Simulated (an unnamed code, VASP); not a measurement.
**Two plane-wave programs on TiSeO**

```
Ti O Se
1.0
     3.13784    0.00000    0.00000
    -1.56892    2.71745    0.00000
     0.00000    0.00000   30.16612
Ti O Se
1 1 1
Cartesian
  0.0000 1.8116 9.3242
  1.5689 0.9058 10.1763
  1.5689 0.9058 7.4995
```

Change from the starting cell: hydrostatic strain -0.5%.

Alike in both runs: task single point; functional HSE06; k mesh 6 × 6 × 1; occupations fermi-dirac, width 0.02 eV; no spin polarisation.

|  | VASP | unnamed code |
| --- | --- | --- |
| version | VASP 6.6.1 | unnamed code |
| potentials or method | VASP PAW PBE potentials, release 64 (Ti_sv, O, Se) | plane waves, PAW |
| plane-wave cutoff (eV) | 520 | 420 |
| valence electrons in the cell | 24 | 34 |

The unnamed code gave:

| Property | Result |
| --- | --- |
| gap on the k mesh at the Fermi level (eV) | 0.87 |
| rms of the force components (eV/Å) | 0.140 |

Problem. Estimate VASP's values.

Solution. gap on the k mesh at the Fermi level (eV): 0.87; rms of the force components (eV/Å): 0.143.

Atom by atom the forces differ by 0.024 eV/Å (rms over components). VASP's potentials hold 24 valence electrons a cell and the unnamed code's 34, so a difference there can come from the potentials and not from the codes. The unnamed code's warnings: stress exchange threshold loose, stress scf threshold loose.

Cost of the runs:

|  | VASP | unnamed code |
| --- | --- | --- |
| wall time | not given | 236 s |
| run on | 1 core | 4 threads |
| processor | Intel Xeon Platinum 8259CL (Skylake/Cascade Lake) | Intel Xeon at 2.5 GHz (Skylake/Cascade Lake) |
| launch command | `mpirun -np 1 vasp_std > vasp.out` | `dft run input.yaml --threads 4 --pin off --max-ram 5529MiB --backend cpu --events-out ev --progress --plain --runs-dir out` |

Each run was timed once on a shared host, so it is rough. A run may also have computed things that aren't shown. The unnamed code was a development build.
